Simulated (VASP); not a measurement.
Here is a VASP 6.6.1 calculation.

File INCAR:

```
PREC = Accurate ; ENCUT = 600
EDIFF = 1E-6 ; ISMEAR = 0
SIGMA = 0.05 ; LREAL = F
LASPH = T ; NELM = 120
ALGO = Normal ; ISIF = 2
LWAVE = F ; LCHARG = F
GGA = CA ; NBANDS = 21
GGA_COMPAT = F
```

The input KPOINTS:

```
Automatic mesh
0
Gamma
  9 9 6
```

Contents of POSCAR:

```
AlGaN2
1.0
    3.1452826441      0.0000000000      0.0000000000
   -1.5726413220      2.7238946719      0.0000000000
    0.0000000000      0.0000000000      5.3644806508
Al Ga N
1 1 2
Direct
    0.0000000000      0.0000000000      0.9992637700
    0.6666666667      0.3333333333      0.4971742100
    0.6666666667      0.3333333333      0.1118036400
    0.0000000000      0.0000000000      0.6281583900
```

Potentials or basis: VASP PAW LDA potentials, release 64 (Al, Ga_d, N).

Run with:

```sh
$ cat potpaw_LDA.64/Al/POTCAR potpaw_LDA.64/Ga_d/POTCAR potpaw_LDA.64/N/POTCAR > POTCAR
$ mpirun -np 1 vasp_std > vasp.out
```

Estimate the pressure.

-12.2 GPa.

Predict the largest force.

0.324 eV/Å.

Estimate the band gap on the k mesh.

2.33 eV.

Forces in eV/Å, atoms in the order of the input:
```
Al   0.000  0.000 -0.296
Ga   0.000  0.000 -0.203
N    0.000  0.000  0.324
N    0.000  0.000  0.175
```

Caveat: the cell differs from its parent crystal (strain +0.0525 x Voigt [0, 0, 1, 0, 0, 0]); the stress differs along the axes, from -23 to -7 GPa.

Cost: the LDA single point behind this (4 atoms in its input) took 1.7 min of wall time on one MPI rank of Intel Xeon 8481C. The host was shared, so the time is rough.
